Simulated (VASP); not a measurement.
# K3Ta4AlO12 in VASP: single point with PBEsol

Aim: the single point of K3Ta4AlO12 with PBEsol.

All numbers are computed with VASP 6.6.1; they aren't measurements. Logs are shortened: lines on timing, memory, paths and dates and some standing lists are left out, and cuts for length are marked.

### Step 1. The cell of the first run

The cell holds a repeated cell, 40 atoms: a = 7.971 Å, b = 7.971 Å, c = 7.971 Å, α = 90.00°, β = 90.00°, γ = 90.00°.

### Step 2. Single point, PBEsol

Input file INCAR:

```
  ALGO = Normal
  EDIFF = 1E-6
  ENCUT = 520
  GGA = PS
  GGA_COMPAT = F
  ISIF = 2
  ISMEAR = -1
  ISYM = 0
  LASPH = T
  LCHARG = F
  LREAL = Auto
  LWAVE = F
  NBANDS = 172
  NELM = 120
  PREC = Accurate
  SIGMA = 0.05
```

Input file KPOINTS:

```
Automatic mesh
0
Gamma
  1 1 1
  0.25 0.25 0.25
```

Input file POSCAR:

```
K3Ta4AlO12
1.0
    7.9708780000      0.0000000000      0.0000000000
    0.0000000000      7.9708780000      0.0000000000
    0.0000000000      0.0000000000      7.9708780000
Al K Ta O
2 6 8 24
Direct
    0.1624310000      0.0006970000      0.0011620000
    0.6623830000      0.5006790000      0.5011500000
    0.0013390000      0.0001540000      0.5012780000
    0.0014680000      0.5008630000      0.0007030000
    0.0317970000      0.5006810000      0.5011170000
    0.5318160000      0.0007060000      0.0011570000
    0.5015270000      0.0008760000      0.5006290000
    0.5014000000      0.5001310000      0.0012980000
    0.2543940000      0.2590080000      0.2595240000
    0.2538590000      0.2546840000      0.7473670000
    0.2537900000      0.7468850000      0.2551070000
    0.2547720000      0.7426550000      0.7430190000
    0.7547320000      0.2426340000      0.2430670000
    0.7537980000      0.2469040000      0.7551180000
    0.7538400000      0.7546660000      0.2474020000
    0.7544080000      0.7590250000      0.7595310000
    0.2073930000      0.2254380000      0.0005440000
    0.2524930000      0.2481810000      0.5008690000
    0.2072500000      0.7757840000      0.0008870000
    0.2517420000      0.7541080000      0.5010940000
    0.7517160000      0.2540790000      0.0011090000
    0.7072990000      0.2758730000      0.5009290000
    0.7524870000      0.7482210000      0.0009240000
    0.7073680000      0.7254110000      0.5005350000
    0.9893980000      0.2665030000      0.2667910000
    0.9878470000      0.2680590000      0.7329340000
    0.9878470000      0.7323500000      0.2683930000
    0.9884110000      0.7322740000      0.7330150000
    0.4884010000      0.2323570000      0.2329890000
    0.4878900000      0.2322250000      0.7682800000
    0.4878950000      0.7680560000      0.2329600000
    0.4893710000      0.7665400000      0.7668090000
    0.2070680000      0.0000110000      0.2258560000
    0.2069490000      0.0005350000      0.7761940000
    0.2526420000      0.5003610000      0.2486890000
    0.2518520000      0.5006870000      0.7544630000
    0.7518580000      0.0006480000      0.2544730000
    0.7526440000      0.0003780000      0.7487150000
    0.7069750000      0.5005230000      0.2762660000
    0.7070450000      0.5000020000      0.7258850000
```

Potentials or basis: VASP PAW PBE potentials, release 64 (Al, K_sv, Ta_pv, O).

Run with:

```sh
$ cat potpaw_PBE.64/Al/POTCAR potpaw_PBE.64/K_sv/POTCAR potpaw_PBE.64/Ta_pv/POTCAR potpaw_PBE.64/O/POTCAR > POTCAR
$ mpirun -np 1 vasp_std > vasp.out
```

OUTCAR:

```text
EDIFF = 1E-6
   ENCUT = 520
   GGA = PS
   ISIF = 2
   ISMEAR = -1
   ISYM = 0
   LASPH = T
   LREAL = Auto
   NELM = 120
   PREC = Accurate

 ion  position               nearest neighbor table
   1  0.162  0.001  0.001-  33 1.83  17 1.83  34 1.83  19 1.83   6 2.94  11 2.95  10 2.95  12 3.00
                             9 3.00
   2  0.662  0.501  0.501-  40 1.83  24 1.83  22 1.83  39 1.83   5 2.94  14 2.95  15 2.95  13 3.00
                            16 3.00
   3  0.001  0.000  0.501-  34 2.74  33 2.74  38 2.80  37 2.80  20 2.80  18 2.81  26 2.83  28 2.83
                            25 2.83  27 2.83  16 3.44  15 3.44  13 3.44  14 3.44  11 3.46  12 3.47
   4  0.001  0.501  0.001-  19 2.74  17 2.74  23 2.80  21 2.80  36 2.80  35 2.81  28 2.82  27 2.82
                            25 2.83  26 2.83  16 3.44  14 3.44  13 3.44  15 3.44  10 3.46  11 3.46
   5  0.032  0.501  0.501-  28 2.64  27 2.64  26 2.64  25 2.66  18 2.67  35 2.67  20 2.67  36 2.67
                             2 2.94   9 3.25  12 3.26  11 3.29  10 3.29  15 3.62  14 3.62  13 3.65
   6  0.532  0.001  0.001-  29 2.64  30 2.64  31 2.64  32 2.66  23 2.67  38 2.67  21 2.67  37 2.67
                             1 2.94  16 3.25  13 3.25  14 3.29  15 3.29  10 3.62  11 3.62  12 3.65
   7  0.502  0.001  0.501-  22 2.74  24 2.74  18 2.80  37 2.80  20 2.80  38 2.81  30 2.82  29 2.82
                            32 2.83  31 2.83   9 3.44  11 3.44  12 3.44  10 3.44  15 3.46  13 3.46
   8  0.501  0.500  0.001-  39 2.74  40 2.74  35 2.80  21 2.80  36 2.80  23 2.81  29 2.82  31 2.83
                            32 2.83  30 2.83   9 3.44  10 3.44  12 3.44  11 3.44  14 3.46  13 3.46
   9  0.254  0.259  0.260-  29 1.89  18 1.93  35 1.93  25 2.11  17 2.12  33 2.12   1 3.00   5 3.25
[... 25 lines left out ...]
  27  0.988  0.732  0.268-  15 1.88  11 2.13   5 2.64   4 2.82   3 2.83
  28  0.988  0.732  0.733-  16 1.89  12 2.13   5 2.64   4 2.82   3 2.83
  29  0.488  0.232  0.233-   9 1.89  13 2.13   6 2.64   7 2.82   8 2.82
  30  0.488  0.232  0.768-  10 1.88  14 2.13   6 2.64   7 2.82   8 2.83
  31  0.488  0.768  0.233-  11 1.88  15 2.13   6 2.64   8 2.83   7 2.83
  32  0.489  0.767  0.767-  12 1.89  16 2.11   6 2.66   7 2.83   8 2.83
  33  0.207  0.000  0.226-   1 1.83  11 2.06   9 2.12   3 2.74
  34  0.207  0.001  0.776-   1 1.83  10 2.07  12 2.11   3 2.74
  35  0.253  0.500  0.249-   9 1.93  11 1.97   5 2.67   8 2.80   4 2.81
  36  0.252  0.501  0.754-  12 1.93  10 1.96   5 2.67   8 2.80   4 2.80
  37  0.752  0.001  0.254-  13 1.93  15 1.96   6 2.67   3 2.80   7 2.80
  38  0.753  0.000  0.749-  16 1.93  14 1.97   6 2.67   3 2.80   7 2.81
  39  0.707  0.501  0.276-   2 1.83  15 2.07  13 2.11   8 2.74
  40  0.707  0.500  0.726-   2 1.83  14 2.06  16 2.12   8 2.74

IMPORTANT INFORMATION: All symmetrisations will be switched off!
NOSYMM: (Re-)initialisation of all symmetry stuff for point group C_1.

----------------------------------------------------------------------------------------

                                     Primitive cell

  volume of cell :     506.4289

  direct lattice vectors                    reciprocal lattice vectors
[... 158 lines left out ...]
   EFERMI_NEDOS =   21; number of points for ismear=-14 and -15
   IALGO  =     38    algorithm
   IMIX   =      4    mixing-type and parameters
     AMIX     =   0.40;   BMIX     =  1.00
     AMIX_MAG =   1.60;   BMIX_MAG =  1.00
  volume/ion in A,a.u.               =      12.66        85.44
  Fermi-wavevector in a.u.,A,eV,Ry     =   1.362583  2.574908 25.261016  1.856632
  Thomas-Fermi vector in A             =   2.489060
   LORBIT       =      0    0 simple, 1 ext, 2 COOP (PROOUT), +10 PAW based schemes
   GGA     = PS    functional components
   LHFCALC =     F    Hartree Fock is set to
   AEXX    =    0.0000 exact exchange contribution
   IVDW    =     0    specifies the selected vdW correction
   LEPSILON=     F    determine dielectric tensor
   LRPA    =     F    only Hartree local field effects (RPA)
 non-spin polarized calculation
  energy-cutoff  :      520.00
  volume of cell :      506.43
 maximum number of plane-waves:     13601
   NGX = 29   NGY = 29   NGZ = 29

 number of electron     291.9999940 magnetization

 Free energy of the ion-electron system (eV)
  ---------------------------------------------------
  ext. energy  EPLUGINS =         0.00000000
  ---------------------------------------------------
  free energy    TOTEN  =      -343.49873241 eV

  energy without entropy =     -343.43975642  energy(sigma->0) =     -343.46924441

 E-fermi :   5.3639     XC(G=0): -10.9943

 val. band max:        5.2335485718   @ k =   0.2500  -0.2500   0.2500
 cond. band min:       5.4940408778   @ k =  -0.2500   0.2500   0.2500
 fundamental gap:      0.2604923060
 Fermi energy:         5.3639013503

 k-point     1 :       0.2500    0.2500    0.2500
  band No.  band energies     occupation
      1     -31.5830      2.00000
      2     -31.5816      2.00000
      3     -31.5715      2.00000
      4     -31.5704      2.00000
      5     -31.5175      2.00000
      6     -31.5164      2.00000
[... 633 lines left out ...]
    157       6.8135      0.00000
    158       6.8335      0.00000
 [bands above 158 left out]

------------------------ aborting loop because EDIFF is reached ----------------------------------------

  FORCE on cell =-STRESS in cart. coord.  units (eV):
  Direction    XX          YY          ZZ          XY          YZ          ZX
  --------------------------------------------------------------------------------------
  -------------------------------------------------------------------------------------
  Total        6.7397488     17.1589641     17.2860930     -0.1217051     -1.1041371     -0.1148831
  in kB       21.3223863     54.2854149     54.6876096     -0.3850356     -3.4931328     -0.3634531
  external PRESSURE =      43.4318036 kB  Pullay stress =       0.0000000 kB

 VOLUME and BASIS-vectors are now :
 -----------------------------------------------------------------------------
  energy-cutoff  :      520.00
  volume of cell :      506.43
      direct lattice vectors                 reciprocal lattice vectors
     7.970878000  0.000000000  0.000000000     0.125456694  0.000000000  0.000000000
     0.000000000  7.970878000  0.000000000     0.000000000  0.125456694  0.000000000
     0.000000000  0.000000000  7.970878000     0.000000000  0.000000000  0.125456694

 POSITION                                       TOTAL-FORCE (eV/Angst)
 -----------------------------------------------------------------------------------
      1.29472      0.00556      0.00926         0.025698     -0.007366     -0.016142
      5.27977      3.99085      3.99461         0.026292     -0.000161     -0.006729
      0.01067      0.00123      3.99563        -0.006500      0.008464     -0.000773
      0.01170      3.99232      0.00560        -0.006942     -0.003032      0.004359
      0.25345      3.99087      3.99434        -0.027142     -0.009341     -0.005694
      4.23904      0.00563      0.00922        -0.027107     -0.010975     -0.006320
[... 32 lines left out ...]
      5.63521      3.98961      2.20208         0.000713     -0.135499      0.024202
      5.63577      3.98545      5.78594        -0.010898      0.208174     -0.026960
 -----------------------------------------------------------------------------------
    total drift:                               -0.053856      0.008743      0.018480

  FREE ENERGIE OF THE ION-ELECTRON SYSTEM (eV)
  ---------------------------------------------------
  free  energy   TOTEN  =      -343.4987324087 eV

  energy  without entropy=     -343.4397564162  energy(sigma->0) =     -343.46924441
```

OSZICAR:

```text
N       E                     dE             d eps       ncg     rms          rms(c)
DAV:   1     0.283899999115E+04    0.28390E+04   -0.15922E+05  1376   0.170E+03
DAV:   2    -0.124113778484E+03   -0.29631E+04   -0.28752E+04  1632   0.490E+02
DAV:   3    -0.391776444829E+03   -0.26766E+03   -0.26537E+03  1648   0.143E+02
DAV:   4    -0.399420479073E+03   -0.76440E+01   -0.75805E+01  1760   0.247E+01
DAV:   5    -0.399873905456E+03   -0.45343E+00   -0.45193E+00  2352   0.447E+00    0.954E+01
DAV:   6    -0.346779438871E+03    0.53094E+02   -0.35662E+02  1640   0.467E+01    0.399E+01
DAV:   7    -0.344278350011E+03    0.25011E+01   -0.22931E+01  1528   0.128E+01    0.261E+01
DAV:   8    -0.343518599970E+03    0.75975E+00   -0.32955E+00  1664   0.561E+00    0.351E+00
DAV:   9    -0.343493078755E+03    0.25521E-01   -0.68512E-01  1744   0.186E+00    0.927E-01
DAV:  10    -0.343495375455E+03   -0.22967E-02   -0.76533E-02  1976   0.753E-01    0.580E-01
DAV:  11    -0.343497461678E+03   -0.20862E-02   -0.11064E-02  1576   0.296E-01    0.351E-01
DAV:  12    -0.343498582425E+03   -0.11207E-02   -0.32486E-03  1648   0.176E-01    0.116E-01
DAV:  13    -0.343498644179E+03   -0.61754E-04   -0.57452E-04  1616   0.903E-02    0.684E-02
DAV:  14    -0.343498686058E+03   -0.41879E-04   -0.44171E-04  1896   0.657E-02    0.268E-02
DAV:  15    -0.343498724697E+03   -0.38639E-04   -0.10302E-04  1648   0.301E-02    0.181E-02
DAV:  16    -0.343498728729E+03   -0.40316E-05   -0.17831E-05  1520   0.138E-02    0.113E-02
DAV:  17    -0.343498731874E+03   -0.31449E-05   -0.14627E-05  1408   0.108E-02    0.605E-03
DAV:  18    -0.343498732409E+03   -0.53480E-06   -0.23115E-06  1160   0.475E-03
   1 F= -.34349873E+03 E0= -.34346924E+03  d E =-.589760E-01
```

It took 25 min on 1 thread of Intel Xeon 8259CL, shared host; peak memory 0.63 GiB.

What came out:

```
Free energy            : -343.4987 eV
Pressure               : 4.3 GPa
Largest force          : 0.545 eV/Å
Band gap on the k mesh : 0.26 eV
```

Forces in eV/Å, atoms in the order of the input:
```
Al   0.026 -0.007 -0.016
Al   0.026  0.000 -0.007
K   -0.006  0.008 -0.001
K   -0.007 -0.003  0.004
K   -0.027 -0.009 -0.006
K   -0.027 -0.011 -0.006
K   -0.008 -0.004  0.006
K   -0.009  0.010 -0.001
Ta  -0.150 -0.370 -0.370
Ta  -0.164  0.265 -0.327
Ta  -0.141 -0.321  0.266
Ta  -0.239  0.254  0.259
Ta  -0.229  0.254  0.250
Ta  -0.146 -0.323  0.271
Ta  -0.167  0.268 -0.330
Ta  -0.147 -0.374 -0.366
O   -0.009 -0.034  0.197
O    0.017 -0.034  0.303
O   -0.003  0.032 -0.128
O    0.045  0.002 -0.253
O    0.045  0.004 -0.249
O   -0.004  0.019 -0.134
O    0.017 -0.037  0.291
O   -0.010 -0.031  0.207
O    0.052  0.046  0.048
O    0.199 -0.005  0.011
O    0.208  0.009 -0.003
O    0.153  0.043  0.039
O    0.160  0.038  0.041
O    0.195  0.014 -0.002
O    0.185 -0.005  0.011
O    0.062  0.047  0.047
O   -0.008  0.203 -0.026
O    0.000 -0.135  0.034
O    0.013  0.305 -0.034
O    0.048 -0.251  0.003
O    0.046 -0.242  0.006
O    0.014  0.300 -0.035
O    0.001 -0.135  0.024
O   -0.011  0.208 -0.027
```

Stress tensor (GPa, compression positive):
```
 2.13 -0.04 -0.04
-0.04  5.43 -0.35
-0.04 -0.35  5.47
```

Caveat: the PAW data sets were made with another functional, which shifts forces and pressure a little; spin-orbit coupling is left out, which moves the levels of the heavy elements.
